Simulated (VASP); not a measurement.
# N2 in VASP: single point with PBE

Aim: the single point of N2 with PBE.

Program: VASP 6.6.1. These are calculated values, not measurements. Logs are shortened: lines on timing, memory, paths and dates and some standing lists are left out, and cuts for length are marked.

## (1) The cell of the first run

The cell holds a molecule in a box, 2 atoms: a = 9.000 Å, b = 9.500 Å, c = 10.000 Å, α = 90.00°, β = 90.00°, γ = 90.00°.

## (2) Single point, PBE

The input, INCAR:

```
SYSTEM = N
PREC = Accurate
ENCUT = 520
EDIFF = 1E-6
ISMEAR = 0
SIGMA = 0.02
LREAL = .False.
LASPH = .True.
NELM = 120
ALGO = Normal
ISIF = 2
LWAVE = .False.
LCHARG = .False.
GGA = PE
NBANDS = 12
GGA_COMPAT = .False.
NELMDL = -8
```

The input, KPOINTS:

```
regular mesh
0
Gamma
  1 1 1
  0 0 0
```

The input, POSCAR:

```
N
1.0
    9.0000000000      0.0000000000      0.0000000000
    0.0000000000      9.5000000000      0.0000000000
    0.0000000000      0.0000000000     10.0000000000
N
2
Direct
    0.5000000000      0.5000000000      0.4448946887
    0.5000000000      0.5000000000      0.5551053113
```

Potentials or basis: VASP PAW PBE potentials, release 64 (N).

Command:

```console
cat potpaw_PBE.64/N/POTCAR > POTCAR
mpirun -np 1 vasp_gam > vasp.out
```

OUTCAR:

```text
SYSTEM = N
   PREC = Accurate
   ENCUT = 520
   EDIFF = 1E-6
   ISMEAR = 0
   LREAL = .False.
   LASPH = .True.
   NELM = 120
   ISIF = 2
   GGA = PE
   NELMDL = -8

 ion  position               nearest neighbor table
   1  0.500  0.500  0.445-   2 1.10
   2  0.500  0.500  0.555-   1 1.10

  LATTYP: Found a simple orthorhombic cell.
 ALAT       =     9.0000000000
 B/A-ratio  =     1.0555555556
 C/A-ratio  =     1.1111111111

  Lattice vectors:

 A1 = (   9.0000000000,   0.0000000000,   0.0000000000)
 A2 = (   0.0000000000,   9.5000000000,   0.0000000000)
 A3 = (   0.0000000000,   0.0000000000,  10.0000000000)

Analysis of symmetry for initial positions (statically):
=====================================================================
 Subroutine PRICEL returns:
 Original cell was already a primitive cell.

 Routine SETGRP: Setting up the symmetry group for a
 simple orthorhombic supercell.

 Subroutine GETGRP returns: Found  8 space group operations
 (whereof  8 operations were pure point group operations)
 out of a pool of  8 trial point group operations.

The static configuration has the point symmetry D_2h.

Analysis of symmetry for dynamics (positions and initial velocities):
=====================================================================
 Subroutine PRICEL returns:
 Original cell was already a primitive cell.

 Routine SETGRP: Setting up the symmetry group for a
 simple orthorhombic supercell.

 Subroutine GETGRP returns: Found  8 space group operations
 (whereof  8 operations were pure point group operations)
 out of a pool of  8 trial point group operations.

The dynamic configuration has the point symmetry D_2h.

 Subroutine INISYM returns: Found  8 space group operations
 (whereof  8 operations are pure point group operations),
 and found     1 'primitive' translations

----------------------------------------------------------------------------------------

                                     Primitive cell

  volume of cell :     855.0000

  direct lattice vectors                    reciprocal lattice vectors
     9.000000000  0.000000000  0.000000000     0.111111111  0.000000000  0.000000000
     0.000000000  9.500000000  0.000000000     0.000000000  0.105263158  0.000000000
     0.000000000  0.000000000 10.000000000     0.000000000  0.000000000  0.100000000

  length of vectors
     9.000000000  9.500000000 10.000000000     0.111111111  0.105263158  0.100000000

  position of ions in fractional coordinates (direct lattice)
     0.500000000  0.500000000  0.444894689
     0.500000000  0.500000000  0.555105311

  ion indices of the primitive-cell ions
   primitive index   ion index
                 1           1
                 2           2

----------------------------------------------------------------------------------------

 KPOINTS: regular mesh

Automatic generation of k-mesh.
 Grid dimensions read from file:
 generate k-points for:    1    1    1

 Generating k-lattice:

  Cartesian coordinates                     Fractional coordinates (reciprocal lattice)
     0.111111111  0.000000000  0.000000000     1.000000000  0.000000000  0.000000000
     0.000000000  0.105263158  0.000000000     0.000000000  1.000000000  0.000000000
     0.000000000  0.000000000  0.100000000     0.000000000  0.000000000  1.000000000

  Length of vectors
     0.111111111  0.105263158  0.100000000

  Shift w.r.t. Gamma in fractional coordinates (k-lattice)
     0.000000000  0.000000000  0.000000000

 Subroutine IBZKPT returns following result:
 ===========================================

 Found      1 irreducible k-points:

 Following reciprocal coordinates:
            Coordinates               Weight
  0.000000  0.000000  0.000000      1.000000
   k-points           NKPTS =      1   k-points in BZ     NKDIM =      1   number of bands    NBANDS=     12
   number of dos      NEDOS =    301   number of ions     NIONS =      2
   total plane-waves  NPLWV = 403200
   dimension x,y,z NGX =    70 NGY =   72 NGZ =   80
   dimension x,y,z NGXF=   140 NGYF=  144 NGZF=  160
   ions per type =               2
   NGX,Y,Z   is equivalent  to a cutoff of  12.93, 12.60, 13.30 a.u.
   NGXF,Y,Z  is equivalent  to a cutoff of  25.86, 25.20, 26.60 a.u.
 SYSTEM =  N
   PREC   = accura    normal or accurate (medium, high low for compatibility)
   ISTART =      0    job   : 0-new  1-cont  2-samecut
   ICHARG =      2    charge: 1-file 2-atom 10-const
   ISPIN  =      1    spin polarized calculation?
   LNONCOLLINEAR =      F non collinear calculations
   LSORBIT =      F    spin-orbit coupling
   LASPH  =      T    aspherical Exc in radial PAW
   ENCUT  =  520.0 eV  38.22 Ry    6.18 a.u.  16.73 17.66 18.59*2*pi/ulx,y,z
   NELM   =    120;   NELMIN=  2; NELMDL= -8     # of ELM steps
   EDIFF  = 0.1E-05   stopping-criterion for ELM
   LREAL  =      F    real-space projection
   EDIFFG = 0.1E-04   stopping-criterion for IOM
   NSW    =      0    number of steps for IOM
   IBRION =     -1    ionic relax: 0-MD 1-quasi-New 2-CG
   NFREE  =      0    steps in history (QN), initial steepest desc. (CG)
   ISIF   =      2    stress and relaxation
   ISYM   =      2    0-nonsym 1-usesym 2-fastsym
   POTIM  = 0.5000    time-step for ionic-motion
   TEBEG  =    0.0;   TEEND  =   0.0 temperature during run
   PSTRESS=    0.0 pullay stress
   NELECT =      10.0000    total number of electrons
   NUPDOWN=      -1.0000    fix difference up-down
   EMIN   =  10.00;   EMAX   =-10.00  energy-range for DOS
   EFERMI =   0.00;   METHOD = LEGACY
   ISMEAR =     0;   SIGMA  =   0.02  broadening in eV -4-tet -1-fermi 0-gaus
   EFERMI_NEDOS =   21; number of points for ismear=-14 and -15
   IALGO  =     38    algorithm
   IMIX   =      4    mixing-type and parameters
     AMIX     =   0.40;   BMIX     =  1.00
     AMIX_MAG =   1.60;   BMIX_MAG =  1.00
  volume/ion in A,a.u.               =     427.50      2884.91
  Fermi-wavevector in a.u.,A,eV,Ry     =   0.371609  0.702239  1.878872  0.138093
  Thomas-Fermi vector in A             =   1.299861
   LORBIT       =      0    0 simple, 1 ext, 2 COOP (PROOUT), +10 PAW based schemes
   GGA     = PE    functional components
   LHFCALC =     F    Hartree Fock is set to
   AEXX    =    0.0000 exact exchange contribution
   IVDW    =     0    specifies the selected vdW correction
   LEPSILON=     F    determine dielectric tensor
   LRPA    =     F    only Hartree local field effects (RPA)
 non-spin polarized calculation
 Gauss-broadening in eV      SIGMA  =   0.02
  energy-cutoff  :      520.00
  volume of cell :      855.00
 maximum number of plane-waves:     11510
 NGX is ok and might be reduce to    70

 number of electron      10.0000000 magnetization

 Free energy of the ion-electron system (eV)
  ---------------------------------------------------
  ext. energy  EPLUGINS =         0.00000000
  ---------------------------------------------------
  free energy    TOTEN  =       -16.64227686 eV

  energy without entropy =      -16.64227686  energy(sigma->0) =      -16.64227686

 E-fermi :  -9.9251     XC(G=0):  -0.6932

 val. band max:      -10.0416821152   @ k =   0.0000   0.0000   0.0000
 cond. band min:      -1.8414944034   @ k =   0.0000   0.0000   0.0000
 fundamental gap:      8.2001877117
 Fermi energy:        -9.9250881093

 k-point     1 :       0.0000    0.0000    0.0000
  band No.  band energies     occupation
      1     -28.1971      2.00000
      2     -13.3078      2.00000
      3     -11.4643      2.00000
      4     -11.4643      2.00000
      5     -10.0417      2.00000
      6      -1.8415      0.00000
      7      -1.8410      0.00000
      8      -0.2012      0.00000
      9       1.1857      0.00000
     10       1.2589      0.00000
     11       1.2844      0.00000
     12       1.5336      0.00000

------------------------ aborting loop because EDIFF is reached ----------------------------------------

  FORCE on cell =-STRESS in cart. coord.  units (eV):
  Direction    XX          YY          ZZ          XY          YZ          ZX
  --------------------------------------------------------------------------------------
  -------------------------------------------------------------------------------------
  Total       -0.0568939     -0.0551644      1.8383171      0.0000000      0.0000000      0.0000000
  in kB       -0.1066130     -0.1033720      3.4448069      0.0000000      0.0000000      0.0000000
  external PRESSURE =       1.0782740 kB  Pullay stress =       0.0000000 kB

 VOLUME and BASIS-vectors are now :
 -----------------------------------------------------------------------------
  energy-cutoff  :      520.00
  volume of cell :      855.00
      direct lattice vectors                 reciprocal lattice vectors
     9.000000000  0.000000000  0.000000000     0.111111111  0.000000000  0.000000000
     0.000000000  9.500000000  0.000000000     0.000000000  0.105263158  0.000000000
     0.000000000  0.000000000 10.000000000     0.000000000  0.000000000  0.100000000

 POSITION                                       TOTAL-FORCE (eV/Angst)
 -----------------------------------------------------------------------------------
      4.50000      4.75000      4.44895         0.000000      0.000000     -1.747741
      4.50000      4.75000      5.55105         0.000000      0.000000      1.747741
 -----------------------------------------------------------------------------------
    total drift:                                0.000000      0.000000      0.000000

  FREE ENERGIE OF THE ION-ELECTRON SYSTEM (eV)
  ---------------------------------------------------
  free  energy   TOTEN  =       -16.6422768637 eV

  energy  without entropy=      -16.6422768637  energy(sigma->0) =      -16.64227686
```

It took 47 s on 1 thread of Intel Xeon 8481C, shared host; peak memory 0.75 GiB.

What came out:

* Free energy: -16.6423 eV
* Largest force: 1.748 eV/Å
* Gap between the frontier levels: 8.20 eV

Forces on the atoms (eV/Å):
```
N    0.000  0.000 -1.748
N    0.000  0.000  1.748
```

Caveat: the standard files for N, O and F lose accuracy on very short bonds.
